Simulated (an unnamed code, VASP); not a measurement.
CdSe in VASP and in the unnamed code

The input INCAR:

```
ALGO = Normal
EDIFF = 1E-6
ENCUT = 500
GGA = PS
GGA_COMPAT = False
ISIF = 2
ISMEAR = -1
LASPH = True
LCHARG = False
LORBIT = 11
LORBMOM = True
LREAL = False
LSORBIT = True
LWAVE = False
MAGMOM = 0 0 0 0 0 0 0 0 0 0 0 0
NBANDS = 50
NELM = 200
PREC = Accurate
SIGMA = 0.01
```

File KPOINTS:

```
k-points
0
Gamma
  6 6 4
```

POSCAR

```
CdSe
1.0
    4.3226071713      0.0000000000      0.0000000000
   -2.1613035856      3.7434876209      0.0000000000
    0.0000000000      0.0000000000      6.9895873256
Cd Se
2 2
Direct
    0.3333333333      0.6666666667      0.0036448014
    0.6666666667      0.3333333333      0.5036448014
    0.3333333333      0.6666666667      0.3813551986
    0.6666666667      0.3333333333      0.8813551986
```

Input for the unnamed code:

```yaml
crystal:
  lattice:
    - [4.3226071713, 0.0, 0.0]
    - [-2.16130358565, 3.74348762093, 0.0]
    - [0.0, 0.0, 6.9895873256]
  atoms:
    - { symbol: Cd, position: [0.333333333333, 0.666666666667, 0.003644801427] }
    - { symbol: Cd, position: [0.666666666667, 0.333333333333, 0.503644801427] }
    - { symbol: Se, position: [0.333333333333, 0.666666666667, 0.381355198573] }
    - { symbol: Se, position: [0.666666666667, 0.333333333333, 0.881355198573] }
kpoints:
  mp_grid: { grid: [6, 6, 4] }
scf:
  occupations: { method: fermi_dirac, width: 0.01 }
  convergence: { dr2_threshold: 1.0e-10 }
hamiltonian:
  xc: pbesol
  pseudopotentials: { kind: all_electron, lapw: { basis_error: 0.0005 } }
magnetization:
  noncollinear: true
  spin_orbit: true
output:
  forces: true
  stress: true
  eigenstates:
    kpoints:
      - [0.0, 0.0, 0.0]
      - [0.0, 0.0, -0.5]
      - [-0.5, 0.0, 0.0]
      - [-0.5, 0.5, 0.0]
      - [0.0, -0.5, 0.0]
      - [-0.5, 0.0, -0.5]
      - [-0.5, 0.5, -0.5]
      - [0.0, -0.5, -0.5]
  eigenvalues: true
```

Change from the starting cell: film at in-plane strain +0.005.

Alike in both runs: task single point; functional PBEsol; k mesh 6 × 6 × 4; occupations fermi-dirac, width 0.01 eV; non-collinear spin, spin-orbit coupling.

```csv
,VASP,unnamed code
version,VASP 6.6.1,unnamed code
potentials or method,"VASP PAW PBE potentials, release 64 (Cd, Se), cutoff 500 eV",all-electron LAPW
```

|  | VASP | unnamed code | unnamed code less VASP |
| --- | --- | --- | --- |
| pressure (GPa) | 0.1 | -0.3 | -0.34 |
| traceless stress, the component that is largest in VASP (GPa) | 0.26 | 0.26 | -0.002 |

VASP's potentials were made for PBE, not for PBEsol. The unnamed code ran all-electron here, and VASP with PAW potentials.

How long it took:

|  | VASP | unnamed code |
| --- | --- | --- |
| wall time | not given | 233 s |
| run on | 1 core | 1 thread |
| processor | Intel Xeon 6975P-C (Granite Rapids) | Intel Xeon 6975P-C (Granite Rapids) |
| launch command | `mpirun -np 1 vasp_ncl > vasp.out` | `dft run input.yaml --threads 1 --pin off --max-ram 3072MiB --backend cpu --events-out ev --progress --plain --runs-dir out` |

Each time is that of a single run on a host shared with other jobs, which can slow it. A time includes anything else that the run computed. The unnamed code was a development build. These times show the scale of the cost.
